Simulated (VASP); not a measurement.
Here is a VASP 6.6.1 calculation.

The input INCAR:

```
SYSTEM = La2TaO2
ALGO = Normal
EDIFF = 1E-6
ENCUT = 520
GGA = PE
ISIF = 2
ISMEAR = 0
LASPH = .True.
LCHARG = .False.
LREAL = .False.
LWAVE = .False.
NBANDS = 30
NELM = 60
PREC = Accurate
SIGMA = 0.1
```

File KPOINTS:

```
k-points
0
Gamma
  6 6 4
  0 0 0
```

File POSCAR:

```
La2TaO2
1.0
    3.8930067500      0.0000000000      0.0000000000
   -1.9465033800      3.3714427500      0.0000000000
    0.0000000000      0.0000000000      6.4615384100
La Ta O
2 1 2
Direct
    0.6666666700      0.3333333300      0.3910000000
    0.3333333300      0.6666666700      0.6090000000
    0.0000000000      0.0000000000      0.0000000000
    0.3333333300      0.6666666700      0.2490000000
    0.6666666700      0.3333333300      0.7510000000
```

Potentials or basis: VASP PAW PBE potentials, release 64 (La, Ta_pv, O).

Command:

```console
$ cat potpaw_PBE.64/La/POTCAR potpaw_PBE.64/Ta_pv/POTCAR potpaw_PBE.64/O/POTCAR > POTCAR
$ mpirun -np 1 vasp_std > vasp.out
```

**Question.** Predict the pressure.

**Answer.** 20.0 GPa.

**Question.** Predict the band gap on the k mesh.

**Answer.** Zero (an odd number of electrons rules out a gap without spin polarisation).

**Question.** What does it give for the largest force?

**Answer.** 7.199 eV/Å.

Forces in eV/Å, atoms in the order of the input:
```
La   0.000  0.000 -7.199
La   0.000  0.000  7.199
Ta   0.000  0.000  0.000
O    0.000  0.000 -1.517
O    0.000  0.000  1.517
```

Caveat: the cell stands under pressure; spin-orbit coupling is left out, which moves the levels of the heavy elements; forces of over 1 eV/Å act on the atoms, so gaps and moduli don't describe the material at rest.

The PBE single point behind this (5 atoms in its input) took 60 s of wall time on one MPI rank of AMD EPYC 9R45 (Zen 5). The host was shared with other jobs, which can slow a run.
